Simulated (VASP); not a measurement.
# In (I4/mmm) in VASP: further runs

Runs on In. Level: PBE0. Tasks: single point.

Everything below comes from runs of VASP 6.6.1. Logs are shortened: lines on timing, memory, paths and dates and some standing lists are left out, and cuts for length are marked.

**1. The cell of the first run**

The structure is tetragonal, space group I4/mmm (No. 139). Conventional cell: a = 3.315 Å, b = 3.315 Å, c = 5.044 Å, α = 90.00°, β = 90.00°, γ = 90.00°. Within 4.4 Å of In (site symmetry 4/mmm) lie 12 In at 3.31 to 3.44 Å.

**2. Single point, PBE0**

File POSCAR:

```
In
1.0
   -1.6573500545      1.6573500545      2.5222162388
    1.6573500545     -1.6573500545      2.5222162388
    1.6573500545      1.6573500545     -2.5222162388
In
1
Direct
    0.0000000000      0.0000000000      0.0000000000
```

File INCAR.step1:

```
SYSTEM = In
PREC = Accurate
ENCUT = 520
EDIFF = 1E-5
ISMEAR = -1
SIGMA = 0.05
LREAL = .False.
LASPH = .True.
NELM = 100
ALGO = Normal
ISIF = 2
LWAVE = .True.
GGA = PE
NBANDS = 12
KPAR = 2
```

File INCAR.step2:

```
SYSTEM = In
PREC = Accurate
ENCUT = 520
EDIFF = 1E-6
ISMEAR = -1
SIGMA = 0.05
LREAL = .False.
LASPH = .True.
NELM = 100
ALGO = Normal
ISIF = 2
LWAVE = .False.
LCHARG = .True.
GGA = PE
LHFCALC = .True.
AEXX = 0.25
PRECFOCK = Normal
LVHAR = .True.
ISTART = 1
NBANDS = 12
KPAR = 2
```

File KPOINTS:

```
regular mesh
0
Gamma
  8 8 8
  0 0 0
```

Potentials or basis: VASP PAW PBE potentials, release 64 (In_d).

Launch:

```console
$ cat potpaw_PBE.64/In_d/POTCAR > POTCAR
$ cp INCAR.step1 INCAR
$ mpirun -np 2 vasp_std > vasp.out
$ cp INCAR.step2 INCAR
$ mpirun -np 2 vasp_std > vasp.out
```

OUTCAR:

```text
SYSTEM = In
   PREC = Accurate
   ENCUT = 520
   EDIFF = 1E-6
   ISMEAR = -1
   LREAL = .False.
   LASPH = .True.
   NELM = 100
   ISIF = 2
   GGA = PE
   LHFCALC = .True.
   AEXX = 0.25
   PRECFOCK = Normal
   ISTART = 1

 ion  position               nearest neighbor table
   1  0.000  0.000  0.000-

  LATTYP: Found a body centered tetragonal cell.
 ALAT       =     3.3147001090
 C/A-ratio  =     1.5218367610

  Lattice vectors:

 A1 = (  -1.6573500545,   1.6573500545,   2.5222162388)
 A2 = (   1.6573500545,  -1.6573500545,   2.5222162388)
 A3 = (   1.6573500545,   1.6573500545,  -2.5222162388)

Analysis of symmetry for initial positions (statically):
=====================================================================
 Subroutine PRICEL returns:
 Original cell was already a primitive cell.

 Routine SETGRP: Setting up the symmetry group for a
 body centered tetragonal supercell.

 Subroutine GETGRP returns: Found 16 space group operations
 (whereof 16 operations were pure point group operations)
 out of a pool of 16 trial point group operations.

The static configuration has the point symmetry D_4h.

Analysis of symmetry for dynamics (positions and initial velocities):
=====================================================================
 Subroutine PRICEL returns:
 Original cell was already a primitive cell.

 Routine SETGRP: Setting up the symmetry group for a
 body centered tetragonal supercell.

 Subroutine GETGRP returns: Found 16 space group operations
 (whereof 16 operations were pure point group operations)
 out of a pool of 16 trial point group operations.

The dynamic configuration has the point symmetry D_4h.

 Subroutine INISYM returns: Found 16 space group operations
 (whereof 16 operations are pure point group operations),
 and found     1 'primitive' translations

----------------------------------------------------------------------------------------

                                     Primitive cell

  volume of cell :      27.7122

  direct lattice vectors                    reciprocal lattice vectors
    -1.657350054  1.657350054  2.522216239     0.000000000  0.301686417  0.198238356
     1.657350054 -1.657350054  2.522216239     0.301686417  0.000000000  0.198238356
     1.657350054  1.657350054 -2.522216239     0.301686417  0.301686417  0.000000000

  length of vectors
     3.443137110  3.443137110  3.443137110     0.360989113  0.360989113  0.426649023

  position of ions in fractional coordinates (direct lattice)
     0.000000000  0.000000000  0.000000000

  ion indices of the primitive-cell ions
   primitive index   ion index
                 1           1

----------------------------------------------------------------------------------------

 KPOINTS: regular mesh

Automatic generation of k-mesh.
 Grid dimensions read from file:
 generate k-points for:    8    8    8

 Generating k-lattice:

  Cartesian coordinates                     Fractional coordinates (reciprocal lattice)
     0.000000000  0.037710802  0.024779794     0.125000000  0.000000000  0.000000000
     0.037710802  0.000000000  0.024779794     0.000000000  0.125000000  0.000000000
     0.037710802  0.037710802  0.000000000     0.000000000  0.000000000  0.125000000

  Length of vectors
     0.045123639  0.045123639  0.053331128

  Shift w.r.t. Gamma in fractional coordinates (k-lattice)
     0.000000000  0.000000000  0.000000000

 Subroutine IBZKPT returns following result:
 ===========================================

 Found     59 irreducible k-points:

 Following reciprocal coordinates:
            Coordinates               Weight
  0.000000  0.000000  0.000000      1.000000
  0.125000  0.000000  0.000000      8.000000
  0.250000  0.000000  0.000000      8.000000
  0.375000 -0.000000  0.000000      8.000000
  0.500000  0.000000  0.000000      4.000000
  0.125000  0.125000  0.000000      8.000000
[... 16 lines left out ...]
  0.250000  0.125000  0.125000     16.000000
  0.375000  0.125000  0.125000      8.000000
 [... further k-points ...]
   k-points           NKPTS =     59   k-points in BZ     NKDIM =    512   number of bands    NBANDS=     12
   number of dos      NEDOS =    301   number of ions     NIONS =      1
   total plane-waves  NPLWV =  21952
   dimension x,y,z NGX =    28 NGY =   28 NGZ =   28
   dimension x,y,z NGXF=    56 NGYF=   56 NGZF=   56
   ions per type =               1
   NGX,Y,Z   is equivalent  to a cutoff of  13.52, 13.52, 13.52 a.u.
   NGXF,Y,Z  is equivalent  to a cutoff of  27.04, 27.04, 27.04 a.u.
 SYSTEM =  In
   PREC   = accura    normal or accurate (medium, high low for compatibility)
   ISTART =      1    job   : 0-new  1-cont  2-samecut
   ICHARG =      0    charge: 1-file 2-atom 10-const
   ISPIN  =      1    spin polarized calculation?
   LNONCOLLINEAR =      F non collinear calculations
   LSORBIT =      F    spin-orbit coupling
   LASPH  =      T    aspherical Exc in radial PAW
   ENCUT  =  520.0 eV  38.22 Ry    6.18 a.u.   6.40  6.40  6.40*2*pi/ulx,y,z
   NELM   =    100;   NELMIN=  2; NELMDL=  0     # of ELM steps
   EDIFF  = 0.1E-05   stopping-criterion for ELM
   LREAL  =      F    real-space projection
   EDIFFG = 0.1E-04   stopping-criterion for IOM
   NSW    =      0    number of steps for IOM
   IBRION =     -1    ionic relax: 0-MD 1-quasi-New 2-CG
   NFREE  =      0    steps in history (QN), initial steepest desc. (CG)
   ISIF   =      2    stress and relaxation
   ISYM   =      3    0-nonsym 1-usesym 2-fastsym
   POTIM  = 0.5000    time-step for ionic-motion
   TEBEG  =    0.0;   TEEND  =   0.0 temperature during run
   PSTRESS=    0.0 pullay stress
   NELECT =      13.0000    total number of electrons
   NUPDOWN=      -1.0000    fix difference up-down
   EMIN   =  10.00;   EMAX   =-10.00  energy-range for DOS
   EFERMI =   0.00;   METHOD = LEGACY
   ISMEAR =    -1;   SIGMA  =   0.05  broadening in eV -4-tet -1-fermi 0-gaus
   EFERMI_NEDOS =   21; number of points for ismear=-14 and -15
   IALGO  =     38    algorithm
   IMIX   =      1    mixing-type and parameters
     AMIX     =   0.40;   BMIX     =  1.00
     AMIX_MAG =   1.60;   BMIX_MAG =  1.00
  volume/ion in A,a.u.               =      27.71       187.01
  Fermi-wavevector in a.u.,A,eV,Ry     =   1.272035  2.403797 22.015215  1.618073
  Thomas-Fermi vector in A             =   2.404935
   LORBIT       =      0    0 simple, 1 ext, 2 COOP (PROOUT), +10 PAW based schemes
   GGA     = PE    functional components
   LHFCALC =     T    Hartree Fock is set to
   PRECFOCK=normal    Normal, Fast or Accurate (Low or Medium for compatibility)
   ENCUT4O =  -1.0   cutoff for four orbital integrals eV
   NKREDX  =     1    reduce k-point grid by
   NKREDY  =     1    reduce k-point grid by
   NKREDZ  =     1    reduce k-point grid by
   AEXX    =    0.2500 exact exchange contribution
   HFSCREEN=    0.0000 screening length (either q_TF or 0.3 A-1)
   HFSCREENC=   0.0000 screening length for correlation (either q_TF or 0.3 A-1)
   ENCUTFOCK=  -1.0 apply spherical cutoff to Coloumb kernel
   IVDW    =     0    specifies the selected vdW correction
   LEPSILON=     F    determine dielectric tensor
   LRPA    =     F    only Hartree local field effects (RPA)
 non-spin polarized calculation
  energy-cutoff  :      520.00
  volume of cell :       27.71
 maximum number of plane-waves:       760
 NGX is ok and might be reduce to    28

 number of electron      12.9999995 magnetization

 Free energy of the ion-electron system (eV)
  ---------------------------------------------------
  ext. energy  EPLUGINS =         0.00000000
  ---------------------------------------------------
  free energy    TOTEN  =        -3.17627892 eV

  energy without entropy =       -3.17517549  energy(sigma->0) =       -3.17572720

 E-fermi :   6.9034     XC(G=0):  -7.8888

 val. band max:        6.8772508065   @ k =  -0.3750   0.3750   0.2500
 cond. band min:       7.2682889350   @ k =   0.3750   0.3750   0.0000
 fundamental gap:      0.3910381285
 Fermi energy:         6.9033720243

 k-point     1 :       0.0000    0.0000    0.0000
  band No.  band energies     occupation
      1     -10.2801      2.00000
      2     -10.1851      2.00000
      3     -10.1851      2.00000
      4     -10.1142      2.00000
      5     -10.0212      2.00000
      6      -3.9867      2.00000
      7      18.2015      0.00000
      8      18.2015      0.00000
      9      18.3664      0.00000
     10      19.3980      0.00000
     11      21.4875      0.00000
     12      21.6319      0.00000

 k-point     2 :       0.1250    0.0000    0.0000
  band No.  band energies     occupation
      1     -10.2610      2.00000
      2     -10.1875      2.00000
      3     -10.1654      2.00000
      4     -10.1061      2.00000
      5     -10.0283      2.00000
      6      -3.6155      2.00000
      7      14.9739      0.00000
      8      17.5454      0.00000
      9      17.8152      0.00000
     10      19.0951      0.00000
     11      21.5804      0.00000
     12      22.5094      0.00000

 k-point     3 :       0.2500    0.0000    0.0000
  band No.  band energies     occupation
      1     -10.2462      2.00000
      2     -10.2087      2.00000
      3     -10.1431      2.00000
      4     -10.0445      2.00000
      5     -10.0193      2.00000
      6      -2.4839      2.00000
      7      10.5431      0.00000
      8      16.3657      0.00000
      9      17.2525      0.00000
     10      18.9608      0.00000
     11      20.1229      0.00000
     12      22.6643      0.00000
[... 286 lines left out ...]
 k-point    23 :       0.2500    0.1250    0.1250
  band No.  band energies     occupation
      1     -10.2340      2.00000
      2     -10.1902      2.00000
      3     -10.1229      2.00000
      4     -10.0334      2.00000
      5      -9.9499      2.00000
      6       0.4860      2.00000
      7       7.4147      0.00007
      8      11.4134      0.00000
      9      13.8585      0.00000
     10      17.6195      0.00000
     11      19.6854      0.00000
     12      21.8088      0.00000

 k-point    24 :       0.3750    0.1250    0.1250
  band No.  band energies     occupation
      1     -10.2240      2.00000
      2     -10.2127      2.00000
      3     -10.0951      2.00000
      4     -10.0558      2.00000
      5      -9.9171      2.00000
      6       2.6283      2.00000
      7       4.0836      2.00000
      8      11.7172      0.00000
      9      12.8734      0.00000
     10      17.3706      0.00000
     11      19.5215      0.00000
     12      25.1033      0.00000

 [... further k-points ...]
[... 5 lines left out ...]
  --------------------------------------------------------------------------------------
  -------------------------------------------------------------------------------------
  Total       -0.6044857     -0.6044857      0.1756340      0.0000000      0.0000000      0.0000000
  in kB      -34.9482785    -34.9482785     10.1542601      0.0000000      0.0000000      0.0000000
  external PRESSURE =     -19.9140990 kB  Pullay stress =       0.0000000 kB

 VOLUME and BASIS-vectors are now :
 -----------------------------------------------------------------------------
  energy-cutoff  :      520.00
  volume of cell :       27.71
      direct lattice vectors                 reciprocal lattice vectors
    -1.657350054  1.657350054  2.522216239     0.000000000  0.301686417  0.198238356
     1.657350054 -1.657350054  2.522216239     0.301686417  0.000000000  0.198238356
     1.657350054  1.657350054 -2.522216239     0.301686417  0.301686417  0.000000000

 POSITION                                       TOTAL-FORCE (eV/Angst)
 -----------------------------------------------------------------------------------
      0.00000      0.00000      0.00000        -0.000000     -0.000000     -0.000000
 -----------------------------------------------------------------------------------
    total drift:                               -0.000000      0.000000     -0.000000

  FREE ENERGIE OF THE ION-ELECTRON SYSTEM (eV)
  ---------------------------------------------------
  free  energy   TOTEN  =        -3.1762789226 eV

  energy  without entropy=       -3.1751754854  energy(sigma->0) =       -3.17572720
```

Run time: 70 min. Hardware: 2 MPI ranks of Intel Xeon Platinum 8488C (Sapphire Rapids), shared host; peak memory 0.18 GiB.

Results:

```
Free energy            : -3.1763 eV
Pressure               : -2.0 GPa
Band gap on the k mesh : zero (an odd number of electrons rules out a gap without spin polarisation)
```

Levels at points of the mesh, in eV from the Fermi level:
```
           k point  band 3  band 4  band 5  band 6  band 7  band 8  band 9  band 10
(0.00, 0.00, 0.00)  -17.09  -17.02  -16.92  -10.89   11.30   11.30   11.46    12.49
(0.50, 0.00, 0.00)  -17.07  -16.85  -16.82   -5.25   -4.04    8.29    9.93    11.96
(0.50, 0.50, 0.00)  -16.85  -16.83  -16.76   -2.38   -2.15    4.15    4.63     7.56
(0.50, 0.50, 0.50)  -16.83  -16.81  -16.81   -3.73   -3.26    5.43    5.43     8.75
```

Caveat: the PAW data sets were made with another functional, which shifts forces and pressure a little; spin-orbit coupling is left out, which moves the levels of the heavy elements.

**3. Single point, PBE0**

This run uses another cell than the first one, of 26.14 Å³/atom.

File POSCAR:

```
In
1.0
   -1.6254700000      1.6254700000      2.4737000000
    1.6254700000     -1.6254700000      2.4737000000
    1.6254700000      1.6254700000     -2.4737000000
In
1
Direct
    0.0000000000      0.0000000000      0.0000000000
```

File INCAR.step1:

```
PREC = Accurate ; ENCUT = 400
EDIFF = 1E-5 ; ISMEAR = 1
SIGMA = 0.01 ; LREAL = F
LASPH = T ; NELM = 120
ALGO = Normal ; ISIF = 2
LWAVE = T ; LCHARG = F
NBANDS = 12 ; GGA = PE
GGA_COMPAT = F
```

File INCAR.step2:

```
PREC = Accurate ; ENCUT = 400
EDIFF = 1E-6 ; ISMEAR = 1
SIGMA = 0.01 ; LREAL = F
LASPH = T ; NELM = 120
ALGO = Normal ; ISIF = 2
LWAVE = F ; LCHARG = F
GGA = PE ; LHFCALC = T
AEXX = 0.25 ; PRECFOCK = Normal
NBANDS = 12 ; ISTART = 1
GGA_COMPAT = F
```

File KPOINTS:

```
regular mesh
0
Gamma
  7 7 7
```

Potentials or basis: VASP PAW PBE potentials, release 64 (In_d).

Launch:

```console
$ cat potpaw_PBE.64/In_d/POTCAR > POTCAR
$ cp INCAR.step1 INCAR
$ mpirun -np 1 vasp_std > vasp.out
$ cp INCAR.step2 INCAR
$ mpirun -np 1 vasp_std > vasp.out
```

It took 28 min on 1 thread of AMD EPYC 9R45 (Zen 5), shared host; peak memory 0.13 GiB.

The run converged. Its results:

```yaml
Free_energy: -3.1876 eV
Pressure: 0.0 GPa
Band_gap_on_the_k_mesh: zero (an odd number of electrons rules out a gap without spin polarisation)
```

Stress tensor (GPa, compression positive):
```
-0.66  0.00  0.00
 0.00 -0.66  0.00
 0.00  0.00  1.34
```

Levels at points of the mesh, in eV from the Fermi level:
```tsv
k point	band 4	band 5	band 6	band 7	band 8	band 9
(0.00, 0.00, 0.00)	-16.71	-16.60	-10.97	12.19	12.19	12.38
```

Caveat: the PAW data sets were made with another functional, which shifts forces and pressure a little; spin-orbit coupling is left out, which moves the levels of the heavy elements.

The gap in the log of VASP goes by the Fermi energy; the results here count the filled bands.